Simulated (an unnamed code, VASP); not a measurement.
**Al2InSb3 in VASP and in the unnamed code**

File INCAR:

```
PREC = Accurate
ENCUT = 600
EDIFF = 1E-7
ISMEAR = 0
SIGMA = 0.02
LREAL = False
LASPH = True
NELM = 60
ALGO = Normal
ISIF = 3
LWAVE = False
LCHARG = False
GGA = PE
IBRION = 2
NSW = 100
EDIFFG = -0.01
LUSENCCL = False
```

The input KPOINTS:

```
Automatic mesh
0
Gamma
  12 12 4
```

The input POSCAR:

```
Al2InSb3
1.0
    4.4867463033      0.0000000000      0.0000000000
   -2.2433731516      3.8856362790      0.0000000000
    0.0000000000      0.0000000000     11.0147934915
Al In Sb
2 1 3
Direct
    0.3333333333      0.6666666667      0.4113084672
    0.6666666667      0.3333333333      0.0883115730
    0.0000000000      0.0000000000      0.7519765287
    0.0000000000      0.0000000000      0.0109207693
    0.3333333333      0.6666666667      0.6543956534
    0.6666666667      0.3333333333      0.3330870085
```

Input for the unnamed code:

```yaml
crystal:
  lattice:
    - [4.4867463033, 0.0, 0.0]
    - [-2.2433731516, 3.885636279, 0.0]
    - [0.0, 0.0, 11.0147934915]
  atoms:
    - { symbol: Al, position: [0.3333333333, 0.6666666667, 0.4113084672] }
    - { symbol: Al, position: [0.6666666667, 0.3333333333, 0.088311573] }
    - { symbol: In, position: [0.0, 0.0, 0.7519765287] }
    - { symbol: Sb, position: [0.0, 0.0, 0.0109207693] }
    - { symbol: Sb, position: [0.3333333333, 0.6666666667, 0.6543956534] }
    - { symbol: Sb, position: [0.6666666667, 0.3333333333, 0.3330870085] }
basis:
  ecutwfc: 420
kpoints:
  mp_grid: { grid: [12, 12, 4] }
hamiltonian:
  xc: pbe
scf:
  occupations: { method: gaussian, width: 0.02 }
output:
  forces: true
  stress: true
  eigenvalues: true
relax:
  adjacent_minimum: "off"
  f_tol: 0.01
  max_steps: 80
  cell: { stress_tol: 0.05 }
```

Alike in both runs: task relaxation of cell and atoms; functional PBE; k mesh 12 × 12 × 4; occupations gaussian, width 0.02 eV; no spin polarisation.

```csv
,VASP,unnamed code
version,VASP 6.6.1,unnamed code
potentials or method,"VASP PAW PBE potentials, release 64 (Al, In_d, Sb)","scalar-relativistic, plane waves, PAW"
plane-wave cutoff (eV),600,420
valence electrons in the cell,34,64
```

```csv
,VASP,unnamed code,unnamed code less VASP
"gap on the k mesh at the Fermi level, each at its own relaxed structure (eV)",0.43,0.44,+0.013
relaxed volume (Å³/atom),32.22,32.14,-0.080
relaxed length of the cell vector where the two differ most in proportion (Å),11.037,11.027,-0.0102
```

VASP's potentials hold 34 valence electrons a cell and the unnamed code's 64, so a difference there can come from the potentials and not from the codes.

Spin-orbit coupling is off throughout.

How long it took:

|  | VASP | unnamed code |
| --- | --- | --- |
| wall time | not given | 8.3 min |
| run on | 1 MPI rank | 1 thread |
| processor | AMD EPYC 7R13 (Zen 3) | Intel Xeon at 2.5 GHz (Skylake/Cascade Lake) |
| GPUs | 1 NVIDIA H100 GPU | none |
| launch command | `mpirun -np 1 vasp_std > vasp.out` | `dft run input.yaml --threads 1 --pin off --max-ram 2560MiB --backend cpu --events-out ev --progress --plain --runs-dir out` |

Each run was timed once on a host shared with other jobs, which can slow it. The unnamed code's time covers its whole relaxation, of 4 steps. The unnamed code was a development build. These times show the scale of the cost.
